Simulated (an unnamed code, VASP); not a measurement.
**TiCdH3 in VASP and in the unnamed code**

The input POSCAR:

```
TiCdH3
1.0
    2.3149890000     -1.7067600000     -4.2532290000
    0.0000000000      2.8761420000     -4.2532290000
    3.3788100000      1.7067600000      4.2532290000
Cd Ti H
2 2 6
Direct
    0.3420000000      0.3420000000      0.0260000000
    0.6580000000      0.6580000000      0.9740000000
    0.1560000000      0.1560000000      0.4680000000
    0.8440000000      0.8440000000      0.5320000000
    0.5400000000      0.9700000000      0.7700000000
    0.2600000000      0.5400000000      0.7700000000
    0.9700000000      0.2600000000      0.7700000000
    0.4600000000      0.0300000000      0.2300000000
    0.7400000000      0.4600000000      0.2300000000
    0.0300000000      0.7400000000      0.2300000000
```

Contents of INCAR.step1:

```
PREC = Accurate
ENCUT = 400
EDIFF = 1E-5
ISMEAR = -1
SIGMA = 0.1
LREAL = False
LASPH = True
NELM = 120
ALGO = Normal
ISIF = 2
LWAVE = True
LCHARG = False
NBANDS = 38
GGA = PE
GGA_COMPAT = False
```

INCAR.step2

```
PREC = Accurate
ENCUT = 400
EDIFF = 1E-6
ISMEAR = -1
SIGMA = 0.1
LREAL = False
LASPH = True
NELM = 120
ALGO = Normal
ISIF = 2
LWAVE = False
LCHARG = False
GGA = PE
LHFCALC = True
AEXX = 0.25
PRECFOCK = Fast
NBANDS = 38
ISTART = 1
GGA_COMPAT = False
```

The input KPOINTS:

```
Automatic mesh
0
Gamma
  3 3 3
```

Input for the unnamed code:

```yaml
crystal:
  lattice:
    - [2.314989, -1.70676, -4.253229]
    - [0.0, 2.876142, -4.253229]
    - [3.37881, 1.70676, 4.253229]
  atoms:
    - { symbol: Cd, position: [0.342, 0.342, 0.026] }
    - { symbol: Cd, position: [0.658, 0.658, 0.974] }
    - { symbol: Ti, position: [0.156, 0.156, 0.468] }
    - { symbol: Ti, position: [0.844, 0.844, 0.532] }
    - { symbol: H, position: [0.54, 0.97, 0.77] }
    - { symbol: H, position: [0.26, 0.54, 0.77] }
    - { symbol: H, position: [0.97, 0.26, 0.77] }
    - { symbol: H, position: [0.46, 0.03, 0.23] }
    - { symbol: H, position: [0.74, 0.46, 0.23] }
    - { symbol: H, position: [0.03, 0.74, 0.23] }
  symmetry: { tolerance: 0.0003 }
kpoints:
  mp_grid: { grid: [3, 3, 3], shift: [0, 0, 0] }
magnetization:
  spin_polarized: false
scf:
  occupations: { method: fermi_dirac }
hamiltonian:
  pseudopotentials: { kind: paw }
  xc: pbe0
basis:
  ecutwfc: 420
  fft_grid_basis: typed
output:
  forces: true
  stress: true
  eigenvalues: true
  bader: true
  populations: true
  elf: true
  write_potential: true
  volumetric_format: npy
  dos:
    e_range: [-12, 8]
    de: 0.05
    projected: { site_lists: { Cd: [Cd], H: [H], Ti: [Ti] } }
```

Alike in both runs: task single point; functional PBE0; k mesh 3 × 3 × 3; no spin polarisation.

|  | VASP | unnamed code |
| --- | --- | --- |
| version | VASP 6.6.1 | unnamed code |
| potentials or method | VASP PAW PBE potentials, release 64 (Cd, Ti_sv, H) | PAW plane waves |
| plane-wave cutoff (eV) | 400 | 420 |
| occupations | fermi-dirac, width 0.1 eV | fermi-dirac |
| valence electrons in the cell | 54 | 70 |

VASP gave:

| Property | Result |
| --- | --- |
| pressure (GPa) | -1.7 |
| traceless stress, the component that is largest in VASP (GPa) | 1.62 |
| rms of the force components (eV/Å) | 0.971 |

**Question.** What did the unnamed code give for the same quantities?

**Answer.** Pressure (GPa): -1.0; traceless stress, the component that is largest in VASP (GPa): 1.54; rms of the force components (eV/Å): 0.954.

Atom by atom the forces differ by 0.023 eV/Å (rms over components). VASP's potentials hold 54 valence electrons a cell and the unnamed code's 70, so a difference there can come from the potentials and not from the codes. The unnamed code's warnings: stress exchange threshold loose, stress scf threshold loose.

The k mesh is coarse, so the values compare programs but aren't converged.
